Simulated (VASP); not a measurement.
# WS2 in VASP: notebook

WS2 is run at these levels: PBEsol; tasks: single point, relaxation of the atoms.

All numbers are computed with VASP 6.6.1; they aren't measurements. Logs are shortened: lines on timing, memory, paths and dates and some standing lists are left out, and cuts for length are marked.

### Step 1. The cell of the first run

The cell holds a slab with vacuum, 3 atoms: a = 3.146 Å, b = 3.146 Å, c = 16.953 Å, α = 90.00°, β = 90.00°, γ = 120.00°.

### Step 2. Single point, PBEsol

The input, INCAR:

```
ALGO = Normal
EDIFF = 1E-6
ENCUT = 520
GGA = PS
ISIF = 2
ISMEAR = 0
LASPH = True
LCHARG = False
LREAL = False
LWAVE = False
NBANDS = 20
NELM = 60
PREC = Accurate
SIGMA = 0.02
```

The input, KPOINTS:

```
k-points
0
Gamma
  12 12 2
```

The input, POSCAR:

```
WS2
1.0
    3.1457762098      0.0000000000      0.0000000000
   -1.5728881049      2.7243221123      0.0000000000
    0.0000000000      0.0000000000     16.9534209708
W S
1 2
Direct
    0.3333333333      0.6666666667      0.0000000000
    0.6666666667      0.3333333333      0.9075761480
    0.6666666667      0.3333333333      0.0924238520
```

Potentials or basis: VASP PAW PBE potentials, release 64 (W_sv, S).

The run is started by

```console
$ cat potpaw_PBE.64/W_sv/POTCAR potpaw_PBE.64/S/POTCAR > POTCAR
$ mpirun -np 1 vasp_std > vasp.out
```

OUTCAR:

```text
EDIFF = 1E-6
   ENCUT = 520
   GGA = PS
   ISIF = 2
   ISMEAR = 0
   LASPH = True
   LREAL = False
   NELM = 60
   PREC = Accurate

 ion  position               nearest neighbor table
   1  0.333  0.667  0.000-   2 2.40   3 2.40   2 2.40   3 2.40   2 2.40   3 2.40
   2  0.667  0.333  0.908-   1 2.40   1 2.40   1 2.40
   3  0.667  0.333  0.092-   1 2.40   1 2.40   1 2.40

  LATTYP: Found a hexagonal cell.
 ALAT       =     3.1457762098
 C/A-ratio  =     5.3892647919

  Lattice vectors:

 A1 = (   3.1457762098,   0.0000000000,   0.0000000000)
 A2 = (  -1.5728881049,   2.7243221123,   0.0000000000)
 A3 = (   0.0000000000,   0.0000000000,  16.9534209708)

Analysis of symmetry for initial positions (statically):
=====================================================================
 Subroutine PRICEL returns:
 Original cell was already a primitive cell.

 Routine SETGRP: Setting up the symmetry group for a
 hexagonal supercell.

 Subroutine GETGRP returns: Found 12 space group operations
 (whereof 12 operations were pure point group operations)
 out of a pool of 24 trial point group operations.

The static configuration has the point symmetry D_3h.

Analysis of symmetry for dynamics (positions and initial velocities):
=====================================================================
 Subroutine PRICEL returns:
 Original cell was already a primitive cell.

 Routine SETGRP: Setting up the symmetry group for a
 hexagonal supercell.

 Subroutine GETGRP returns: Found 12 space group operations
 (whereof 12 operations were pure point group operations)
 out of a pool of 24 trial point group operations.

The dynamic configuration has the point symmetry D_3h.

 Subroutine INISYM returns: Found 12 space group operations
 (whereof 12 operations are pure point group operations),
 and found     1 'primitive' translations

----------------------------------------------------------------------------------------

                                     Primitive cell

  volume of cell :     145.2926

  direct lattice vectors                    reciprocal lattice vectors
[... 77 lines left out ...]
   NGX,Y,Z   is equivalent  to a cutoff of  12.68, 12.68, 12.36 a.u.
   NGXF,Y,Z  is equivalent  to a cutoff of  25.37, 25.37, 24.71 a.u.
 SYSTEM =  unknown system
   PREC   = accura    normal or accurate (medium, high low for compatibility)
   ISTART =      0    job   : 0-new  1-cont  2-samecut
   ICHARG =      2    charge: 1-file 2-atom 10-const
   ISPIN  =      1    spin polarized calculation?
   LNONCOLLINEAR =      F non collinear calculations
   LSORBIT =      F    spin-orbit coupling
   LASPH  =      T    aspherical Exc in radial PAW
   ENCUT  =  520.0 eV  38.22 Ry    6.18 a.u.   5.85  5.85 31.52*2*pi/ulx,y,z
   NELM   =     60;   NELMIN=  2; NELMDL= -5     # of ELM steps
   EDIFF  = 0.1E-05   stopping-criterion for ELM
   LREAL  =      F    real-space projection
   EDIFFG = 0.1E-04   stopping-criterion for IOM
   NSW    =      0    number of steps for IOM
   IBRION =     -1    ionic relax: 0-MD 1-quasi-New 2-CG
   NFREE  =      0    steps in history (QN), initial steepest desc. (CG)
   ISIF   =      2    stress and relaxation
   ISYM   =      2    0-nonsym 1-usesym 2-fastsym
   POTIM  = 0.5000    time-step for ionic-motion
   TEBEG  =    0.0;   TEEND  =   0.0 temperature during run
   PSTRESS=    0.0 pullay stress
   NELECT =      26.0000    total number of electrons
   NUPDOWN=      -1.0000    fix difference up-down
   EMIN   =  10.00;   EMAX   =-10.00  energy-range for DOS
   EFERMI =   0.00;   METHOD = LEGACY
   ISMEAR =     0;   SIGMA  =   0.02  broadening in eV -4-tet -1-fermi 0-gaus
   EFERMI_NEDOS =   21; number of points for ismear=-14 and -15
   IALGO  =     38    algorithm
   IMIX   =      4    mixing-type and parameters
     AMIX     =   0.40;   BMIX     =  1.00
     AMIX_MAG =   1.60;   BMIX_MAG =  1.00
  volume/ion in A,a.u.               =      48.43       326.83
  Fermi-wavevector in a.u.,A,eV,Ry     =   0.922539  1.743346 11.579622  0.851078
  Thomas-Fermi vector in A             =   2.048077
   LORBIT       =      0    0 simple, 1 ext, 2 COOP (PROOUT), +10 PAW based schemes
   GGA     = PS    functional components
   LHFCALC =     F    Hartree Fock is set to
   AEXX    =    0.0000 exact exchange contribution
   IVDW    =     0    specifies the selected vdW correction
   LEPSILON=     F    determine dielectric tensor
   LRPA    =     F    only Hartree local field effects (RPA)
 non-spin polarized calculation
 Gauss-broadening in eV      SIGMA  =   0.02
  energy-cutoff  :      520.00
  volume of cell :      145.29
 maximum number of plane-waves:      3942
 NGX is ok and might be reduce to    24
   NGX = 11   NGY = 11   NGZ = 63

 number of electron      25.9999998 magnetization

 Free energy of the ion-electron system (eV)
  ---------------------------------------------------
  ext. energy  EPLUGINS =         0.00000000
  ---------------------------------------------------
  free energy    TOTEN  =       -25.24904515 eV

  energy without entropy =      -25.24904515  energy(sigma->0) =      -25.24904515

 E-fermi :  -0.9677     XC(G=0):  -4.6024

 val. band max:       -1.1465077848   @ k =   0.3333   0.3333   0.0000
 cond. band min:       0.7944339820   @ k =   0.3333   0.3333   0.0000
 fundamental gap:      1.9409417668
 Fermi energy:        -0.9677407251

 k-point     1 :       0.0000    0.0000    0.0000
  band No.  band energies     occupation
      1     -75.0520      2.00000
      2     -39.3304      2.00000
      3     -39.1358      2.00000
      4     -39.1358      2.00000
      5     -16.0377      2.00000
      6     -14.3444      2.00000
[... 541 lines left out ...]
     19       6.0823      0.00000
     20       6.3337      0.00000

 [... further k-points ...]
[... 5 lines left out ...]
  --------------------------------------------------------------------------------------
  -------------------------------------------------------------------------------------
  Total        0.0352476      0.0352476      0.0365765      0.0000000     -0.0000000      0.0000000
  in kB        0.3886840      0.3886840      0.4033376      0.0000000     -0.0000000      0.0000000
  external PRESSURE =       0.3935685 kB  Pullay stress =       0.0000000 kB

 VOLUME and BASIS-vectors are now :
 -----------------------------------------------------------------------------
  energy-cutoff  :      520.00
  volume of cell :      145.29
      direct lattice vectors                 reciprocal lattice vectors
     3.145776210  0.000000000  0.000000000     0.317886567  0.183531895  0.000000000
    -1.572888105  2.724322112  0.000000000     0.000000000  0.367063790  0.000000000
     0.000000000  0.000000000 16.953420971     0.000000000  0.000000000  0.058985145

 POSITION                                       TOTAL-FORCE (eV/Angst)
 -----------------------------------------------------------------------------------
     -0.00000      1.81621      0.00000         0.000000     -0.000000     -0.000000
      1.57289      0.90811     15.38652         0.000000      0.000000     -0.020723
      1.57289      0.90811      1.56690        -0.000000     -0.000000      0.020723
 -----------------------------------------------------------------------------------
    total drift:                               -0.000000      0.000000     -0.000000

  FREE ENERGIE OF THE ION-ELECTRON SYSTEM (eV)
  ---------------------------------------------------
  free  energy   TOTEN  =       -25.2490451491 eV

  energy  without entropy=      -25.2490451491  energy(sigma->0) =      -25.24904515
```

stdout:

```text
POSCAR found type information on POSCAR W S
 POSCAR found :  2 types and       3 ions
 scaLAPACK will be used
 -----------------------------------------------------------------------------
|                                                                             |
|                                                                             |
|     You enforced a specific xc type in the INCAR file but a different       |
|     I HOPE YOU KNOW WHAT YOU ARE DOING!                                     |
|                                                                             |
 -----------------------------------------------------------------------------

 LDA part: xc-table for (Slater+PW92), standard interpolation
 POSCAR, INCAR and KPOINTS ok, starting setup
 FFT: planning ... GRIDC
 FFT: planning ... GRID_SOFT
 FFT: planning ... GRID
 WAVECAR not read
 entering main loop
```

It took 1.9 min on 1 thread of AMD EPYC 7R13, shared host; peak memory 0.3 GiB.

Results:

* Free energy: -25.2490 eV
* Largest force: 0.021 eV/Å
* Band gap on the k mesh: 1.94 eV, direct

Forces on the atoms (eV/Å):
```
W    0.000  0.000  0.000
S    0.000  0.000 -0.021
S    0.000  0.000  0.021
```

Caveat: the PAW data sets were made with another functional, which shifts forces and pressure a little; spin-orbit coupling is left out, which moves the levels of the heavy elements.

### Step 3. Relaxation of the atoms, PBEsol (strain along c alone, the other axes held: +1.5 %)

The input, INCAR:

```
  PREC = Accurate
  ENCUT = 520
  EDIFF = 1E-6
  ISMEAR = 0
  SIGMA = 0.02
  LREAL = False
  LASPH = True
  NELM = 60
  ALGO = Normal
  ISIF = 2
  LWAVE = False
  LCHARG = False
  GGA = PS
  IBRION = 2
  NSW = 60
  EDIFFG = -0.008
```

The input, KPOINTS:

```
regular mesh
0
Gamma
  12 12 2
```

The input, POSCAR:

```
WS2
1.0
    3.1457762274      0.0000000000      0.0000000000
   -1.5728881137      2.7243221276      0.0000000000
    0.0000000000      0.0000000000     17.2077223777
W S
1 2
Direct
    0.3333333333      0.6666666667      0.0000000000
    0.6666666667      0.3333333333      0.9075761489
    0.6666666667      0.3333333333      0.0924238511
```

Potentials or basis: VASP PAW PBE potentials, release 64 (W_sv, S).

The run is started by

```console
$ cat potpaw_PBE.64/W_sv/POTCAR potpaw_PBE.64/S/POTCAR > POTCAR
$ mpirun -np 1 vasp_std > vasp.out
```

It took 4.4 min on 1 thread of Intel Xeon Platinum 8259CL at 2.50GHz (Skylake/Cascade Lake), shared host; peak memory 0.31 GiB.

It converged, with:

```yaml
Free_energy: -25.2490 eV
Energy_gained_by_relaxing: 3.4 meV/atom
Ionic_steps: 3
Band_gap_on_the_k_mesh: 1.94 eV, direct
```

The path:
```
step  energy change (eV)  largest force (eV/Å)  pressure (GPa)
   1              0.0000                0.4458           -0.88
   2             -0.0101                0.0195           -0.04
   3             -0.0101                0.0008            0.00
```

Final structure:
```yaml
crystal:
  lattice:
    - [3.14578, 0.00000, 0.00000]
    - [-1.57289, 2.72432, 0.00000]
    - [0.00000, 0.00000, 17.20772]
  atoms:
    - { symbol: W, position: [0.33333, 0.66667, 0.00000] }
    - { symbol: S, position: [0.66667, 0.33333, 0.90888] }
    - { symbol: S, position: [0.66667, 0.33333, 0.09112] }
```

Levels at points of the mesh, in eV from the valence-band top:
```tsv
k point	band 9	band 10	band 11	band 12	band 13	band 14	band 15	band 16	band 17
(0.00, 0.00, 0.00)	-2.85	-2.20	-1.56	-1.56	-0.14	2.99	2.99	3.16	3.16
(0.50, 0.00, 0.00)	-4.52	-3.43	-2.20	-1.18	-0.97	3.01	3.43	4.08	4.86
(0.00, 0.00, 0.50)	-2.85	-2.20	-1.56	-1.56	-0.14	2.99	2.99	3.16	3.16
(0.50, 0.00, 0.50)	-4.52	-3.43	-2.20	-1.18	-0.97	3.01	3.43	4.08	4.86
```

Caveat: the cell differs from its parent crystal (strain along c alone, the other axes held: +1.5 %); the PAW data sets were made with another functional, which shifts forces and pressure a little; spin-orbit coupling is left out, which moves the levels of the heavy elements.

### Step 4. Single point, PBEsol (volume scaled by 0.94, then relaxed in part)

The input, INCAR:

```
ALGO = Normal
EDIFF = 1E-6
ENCUT = 520
GGA = PS
ISIF = 2
ISMEAR = 0
LASPH = T
LCHARG = F
LREAL = F
LWAVE = F
NBANDS = 20
NELM = 80
PREC = Accurate
SIGMA = 0.02
```

The input, KPOINTS:

```
k-points
0
Gamma
  12 12 2
```

The input, POSCAR:

```
WS2
1.0
    3.1471390065      0.0000000000      0.0000000000
   -1.5735695033      2.7255023289      0.0000000000
    0.0000000000      0.0000000000     15.9224171810
W S
1 2
Direct
    0.3333333333      0.6666666667      0.0000000000
    0.6666666667      0.3333333333      0.9016404067
    0.6666666667      0.3333333333      0.0983595933
```

The run is started by

```console
$ cat potpaw_PBE.64/W_sv/POTCAR potpaw_PBE.64/S/POTCAR > POTCAR
$ mpirun -np 1 vasp_std > vasp.out
```

Run time: 2 min. Hardware: 1 thread of AMD EPYC 9R45 (Zen 5), shared host; peak memory 0.25 GiB.

Results (log left out):

```
Free energy            : -25.2492 eV
Largest force          : 0.026 eV/Å
Band gap on the k mesh : 1.93 eV, direct
```

Forces in eV/Å, atoms in the order of the input:
```
W    0.000  0.000  0.000
S    0.000  0.000 -0.026
S    0.000  0.000  0.026
```

Levels at points of the mesh, in eV from the valence-band top:
| k point | band 9 | band 10 | band 11 | band 12 | band 13 | band 14 | band 15 | band 16 | band 17 | band 18 |
| --- | --- | --- | --- | --- | --- | --- | --- | --- | --- | --- |
| (0.00, 0.00, 0.00) | -2.85 | -2.19 | -1.57 | -1.57 | -0.13 | 2.99 | 2.99 | 3.17 | 3.17 | 5.06 |
| (0.50, 0.00, 0.00) | -4.52 | -3.44 | -2.19 | -1.19 | -0.96 | 3.00 | 3.42 | 4.09 | 4.86 | 5.17 |
| (0.00, 0.00, 0.50) | -2.85 | -2.19 | -1.57 | -1.57 | -0.13 | 2.99 | 2.99 | 3.17 | 3.17 | 5.17 |
| (0.50, 0.00, 0.50) | -4.52 | -3.44 | -2.19 | -1.19 | -0.96 | 3.00 | 3.42 | 4.09 | 4.86 | 5.17 |

Caveat: the PAW data sets were made with another functional, which shifts forces and pressure a little; spin-orbit coupling is left out, which moves the levels of the heavy elements.

### Step 5. Single point, PBEsol (volume scaled by 0.97, then relaxed in part)

The input, INCAR:

```
PREC = Accurate ; ENCUT = 520
EDIFF = 1E-6 ; ISMEAR = 0
SIGMA = 0.02 ; LREAL = F
LASPH = T ; NELM = 100
ALGO = Normal ; ISIF = 2
LWAVE = F ; LCHARG = F
GGA = PS ; NBANDS = 20
```

The input, KPOINTS:

```
regular mesh
0
Gamma
  12 12 2
```

The input, POSCAR:

```
WS2
1.0
    3.1471837557      0.0000000000      0.0000000000
   -1.5735918779      2.7255410828      0.0000000000
    0.0000000000      0.0000000000     16.4301121883
W S
1 2
Direct
    0.3333333333      0.6666666667      0.0000000000
    0.6666666667      0.3333333333      0.9046854989
    0.6666666667      0.3333333333      0.0953145011
```

The run is started by

```console
$ cat potpaw_PBE.64/W_sv/POTCAR potpaw_PBE.64/S/POTCAR > POTCAR
$ mpirun -np 1 vasp_std > vasp.out
```

It took 2.2 min on 1 thread of AMD EPYC 9R45 (Zen 5), shared host; peak memory 0.25 GiB.

It converged, with:

```yaml
Free_energy: -25.2491 eV
Largest_force: 0.028 eV/Å
Band_gap_on_the_k_mesh: 1.93 eV, direct
```

Forces in eV/Å, atoms in the order of the input:
```
W    0.000  0.000  0.000
S    0.000  0.000 -0.028
S    0.000  0.000  0.028
```

Levels at points of the mesh, in eV from the valence-band top:
| k point | band 11 | band 12 | band 13 | band 14 | band 15 | band 16 |
| --- | --- | --- | --- | --- | --- | --- |
| (0.00, 0.00, 0.00) | -1.57 | -1.57 | -0.13 | 2.99 | 2.99 | 3.17 |
| (0.50, 0.00, 0.00) | -2.19 | -1.19 | -0.96 | 3.00 | 3.42 | 4.09 |
| (0.00, 0.00, 0.50) | -1.57 | -1.57 | -0.13 | 2.99 | 2.99 | 3.17 |
| (0.50, 0.00, 0.50) | -2.19 | -1.19 | -0.96 | 3.00 | 3.42 | 4.09 |

Caveat: the PAW data sets were made with another functional, which shifts forces and pressure a little; spin-orbit coupling is left out, which moves the levels of the heavy elements.

(Part 1 of 2 ends here.)
